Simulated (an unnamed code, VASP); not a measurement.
## BN: VASP beside the unnamed code

```
CELL_PARAMETERS angstrom
0.00000 1.78947 1.78947
1.78947 0.00000 1.78947
1.78947 1.78947 0.00000
ATOMIC_POSITIONS crystal
B 0.00000 0.00000 0.00000
N 0.75000 0.75000 0.75000
```

Alike in both runs: functional LDA; k mesh 10 × 10 × 10; occupations gaussian, width 0.1 eV; no spin polarisation.

The unnamed code relaxed the structure, and its values are those at the end. VASP's run is a single point on that final structure, the one shown.

|  | VASP | unnamed code |
| --- | --- | --- |
| version | VASP 6.6.1 | unnamed code |
| potentials or method | VASP PAW LDA potentials, release 64 (B, N), cutoff 600 eV | scalar-relativistic, plane waves, PAW |
| valence electrons in the cell | 8 | 8 |

|  | VASP | unnamed code | unnamed code less VASP |
| --- | --- | --- | --- |
| gap on the k mesh at the Fermi level (eV) | 4.38 | 4.39 | +0.012 |
| least direct gap on the mesh (eV) | 8.83 | 8.83 | +0.007 |
| pressure (GPa) | 1.3 | 0.3 | -0.96 |

LDA's correlation is that of Perdew and Zunger in VASP and of Perdew and Wang (1992) in the unnamed code.

Time and hardware:

- unnamed code: 6 s of wall time on 1 thread of an Arm Neoverse N1, started by `dft run input.yaml --threads 1 --pin off --max-ram 2048MiB --backend cpu --events-out ev --progress --plain --runs-dir out`.

Each run was timed once on a host shared with other jobs, which can slow it. The unnamed code's time covers its whole relaxation, of 4 steps. The unnamed code was a development build.
